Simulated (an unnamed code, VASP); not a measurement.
Cu: VASP beside the unnamed code

```
Cu
1.0
     4.55456    0.00000    0.00000
     0.00000    4.55456    0.00000
     0.00000    0.00000    4.55456
Cu
8
Cartesian
  0.0000 0.0000 0.0000
  2.2773 2.2773 2.2773
  1.1386 0.0000 2.2773
  3.4159 0.0000 2.2773
  2.2773 1.1386 0.0000
  2.2773 3.4159 0.0000
  0.0000 2.2773 1.1386
  0.0000 2.2773 3.4159
```

Alike in both runs: task relaxation of cell and atoms; functional BLYP; k mesh 6 × 6 × 6; occupations fermi-dirac, width 0.1 eV; no spin polarisation.

```csv
,VASP,unnamed code
version,VASP 6.6.1,unnamed code
potentials or method,"VASP PAW PBE potentials, release 64 (Cu)","plane waves (420 eV) with PAW, scalar-relativistic"
plane-wave cutoff (eV),600,420
valence electrons in the cell,88,152
```

The unnamed code gave:

```
relaxed volume (Å³/atom)                                                      : 13.05
relaxed length of the cell vector where the two differ most in proportion (Å) : 4.709
```

What did VASP give for the same quantities?

Relaxed volume (Å³/atom): 13.14; relaxed length of the cell vector where the two differ most in proportion (Å): 4.720.

VASP's potentials were made for PBE, not for BLYP. VASP's potentials hold 88 valence electrons a cell and the unnamed code's 152, so a difference there can come from the potentials and not from the codes.

How long it took:

- unnamed code: 19 s of wall time on 4 threads of an Arm Neoverse V2, started by `dft run input.yaml --threads 4 --pin off --max-ram 8192MiB --backend cpu --events-out ev --progress --plain --runs-dir out`.

Each time is that of a single run on a shared host, so it is rough. The unnamed code's time covers its whole relaxation, of 7 steps. The unnamed code was a development build.
